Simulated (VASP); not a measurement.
Write the native input for VASP 6.6.1 that does the following.

* Task: single point
* Functional: PBEsol
* Potentials or basis: VASP PAW PBE potentials, release 64 (Si, O)
* Cutoff: 520 eV
* k mesh: 6 × 6 × 4
* Occupations: fermi-dirac, width 0.05 eV
* Spin: no spin polarisation
* Dipole correction: no
* Further INCAR settings: ALGO = Normal; EDIFF = 1e-06; NBANDS = 44

The structure of SiO2 lies in POSCAR:

```
SiO2
1.0
    5.0306290733      0.0000000000      0.0000000000
    0.0000000000      5.0306290733      0.0000000000
    0.0000000000      0.0000000000      7.0127695827
Si O
4 8
Direct
    0.7977288113      0.7977288113      0.5000000000
    0.7022711887      0.2977288113      0.2500000000
    0.2977288113      0.7022711887      0.7500000000
    0.2022711887      0.2022711887      0.0000000000
    0.7602509976      0.1011847127      0.4279690069
    0.8988152873      0.2397490024      0.0720309931
    0.1011847127      0.7602509976      0.5720309931
    0.2602509976      0.3988152873      0.8220309931
    0.2397490024      0.8988152873      0.9279690069
    0.7397490024      0.6011847127      0.3220309931
    0.3988152873      0.2602509976      0.1779690069
    0.6011847127      0.7397490024      0.6779690069
```

One way to write it, as run:

INCAR

```
PREC = Accurate ; ENCUT = 520
EDIFF = 1E-6 ; ISMEAR = -1
SIGMA = 0.05 ; LREAL = False
LASPH = True ; NELM = 80
ALGO = Normal ; ISIF = 2
LWAVE = False ; LCHARG = False
GGA = PS ; NBANDS = 44
```

KPOINTS

```
Automatic mesh
0
Gamma
  6 6 4
```

Potentials or basis: VASP PAW PBE potentials, release 64 (Si, O).

Command:

```console
$ cat potpaw_PBE.64/Si/POTCAR potpaw_PBE.64/O/POTCAR > POTCAR
$ mpirun -np 1 vasp_std > vasp.out
```

Results of the run:

```json
{"Pressure": "0.5 GPa", "Largest force": "0.027 eV/Å", "Band gap on the k mesh": "5.57 eV"}
```

Caveat: the PAW data sets were made with another functional, which shifts forces and pressure a little.

Wall time 4.5 min on 1 thread of Intel(R) Xeon(R) Platinum 8488C (Sapphire Rapids) (shared host), peak memory 0.37 GiB.
